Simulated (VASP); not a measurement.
Input of a VASP 6.6.1 run:

Contents of INCAR:

```
SYSTEM = Al
  ALGO = Normal
  EDIFF = 1E-7
  ENCUT = 520
  GGA = PE
  ISIF = 2
  ISMEAR = -1
  LASPH = .TRUE.
  LCHARG = .FALSE.
  LREAL = .FALSE.
  LWAVE = .FALSE.
  NBANDS = 8
  NELM = 100
  PREC = Accurate
  SIGMA = 0.05
```

KPOINTS

```
k-points
0
G
  19 19 19
  0 0 0
```

The input POSCAR:

```
Al
1.0
   -1.6177882346      1.6177882346      1.6177882346
    1.6177882346     -1.6177882346      1.6177882346
    1.6177882346      1.6177882346     -1.6177882346
Al
1
Direct
    0.0000000000      0.0000000000      0.0000000000
```

Potentials or basis: VASP PAW PBE potentials, release 64 (Al).

The run is started by

```console
$ cat potpaw_PBE.64/Al/POTCAR > POTCAR
$ mpirun -np 1 vasp_std > vasp.out
```

Predict the pressure.

0.0 GPa.

Run time: the PBE single point behind this took 11 s on one MPI rank of Intel Xeon Platinum 8488C (Sapphire Rapids). The host was shared with other jobs, which can slow a run.
